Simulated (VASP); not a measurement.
# AsS5: relaxation of cell and atoms with PBE

The system is AsS5.

```
As S
1.0
     5.74254    0.00000    0.00000
    -2.87127    4.97319    0.00000
     0.00000    0.00000    3.82459
As S
1 5
Direct
  0.00000 0.00000 0.00000
  0.50000 0.00000 0.50000
  0.50000 0.50000 0.50000
  0.00000 0.50000 0.50000
  0.33333 0.66667 0.00000
  0.66667 0.33333 0.00000
```

The cell was generated, and may not be a known phase.

| Item | Value |
| --- | --- |
| Program | VASP 6.6.1 |
| Task | relaxation of cell and atoms |
| Functional | PBE |
| Potentials or basis | VASP PAW PBE potentials, release 64 (As, S) |
| Cutoff | 600 eV |
| k mesh | 6 × 6 × 4 |
| Occupations | gaussian, width 0.1 eV |
| Spin | no spin polarisation |
| Dipole correction | no |
| Further INCAR settings | ALGO = Normal; EDIFF = 1e-06; IBRION = 2; EDIFFG = -0.04; NSW = 90; ISIF = 3 |

The relaxed volume is 19.44 Å³/atom, the relaxed cell is a = 6.425 Å, b = 6.425 Å, c = 3.262 Å, α = 90.00°, β = 90.00°, γ = 120.00° and the space group after relaxing (to 0.1 Å) is P6/mmm (No. 191). The energy gained by relaxing is 153.9 meV/atom and the ionic steps are 7. The pressure after relaxing is 0.0 GPa and the band gap on the k mesh is zero (an odd number of electrons rules out a gap without spin polarisation).

Stress tensor (GPa, compression positive):
```
-0.09  0.00  0.00
 0.00 -0.09  0.00
 0.00  0.00  0.22
```

Step by step:
```
step  energy change (eV)  largest force (eV/Å)  pressure (GPa)  volume (Å³)
   1              0.0000                0.0000            0.38       109.23
   2             -0.0663                0.0000            0.55       109.89
   3             -0.4306                0.0000            0.46       111.55
   4             -0.8921                0.0000            2.28       113.28
   5             -0.9089                0.0000            1.64       113.18
   6             -0.8795                0.0000           -2.35       122.78
   7             -0.9236                0.0000            0.02       116.62
```

Final structure:
```cif
data_structure
_symmetry_space_group_name_H-M 'P 1'
_symmetry_Int_Tables_number 1
_cell_length_a 6.4253
_cell_length_b 6.4253
_cell_length_c 3.2617
_cell_angle_alpha 90.000
_cell_angle_beta 90.000
_cell_angle_gamma 120.000
_cell_volume 116.62
loop_
_atom_site_label
_atom_site_type_symbol
_atom_site_fract_x
_atom_site_fract_y
_atom_site_fract_z
_atom_site_occupancy
As1 As 0.00000 0.00000 0.00000 1
S1 S 0.50000 0.00000 0.50000 1
S2 S 0.50000 0.50000 0.50000 1
S3 S 0.00000 0.50000 0.50000 1
S4 S 0.33333 0.66667 0.00000 1
S5 S 0.66667 0.33333 0.00000 1
```

Levels at points of the mesh, in eV from the Fermi level:
```
           k point  band 16  band 17  band 18  band 19  band 20  band 21
(0.00, 0.00, 0.00)    -1.31    -1.24    -0.89     0.95     0.95     2.80
(0.50, 0.00, 0.00)    -1.09    -0.57     0.50     0.68     1.19     1.70
(0.00, 0.00, 0.50)    -0.98    -0.93    -0.93    -0.28     0.18     0.18
(0.50, 0.00, 0.50)    -1.00    -0.61    -0.17    -0.10     1.14     1.32
```

Run time: 3.5 min on 1 thread of Intel(R) Xeon(R) Platinum 8488C (Sapphire Rapids) (shared host), peak memory 0.28 GiB.

Caveat: the k points lie up to 0.48 Å⁻¹ apart in the final cell, too coarse for converged energies and pressures of a metal; an odd number of electrons without spin polarisation forces a metal; a magnetic or distorted state may lie lower.
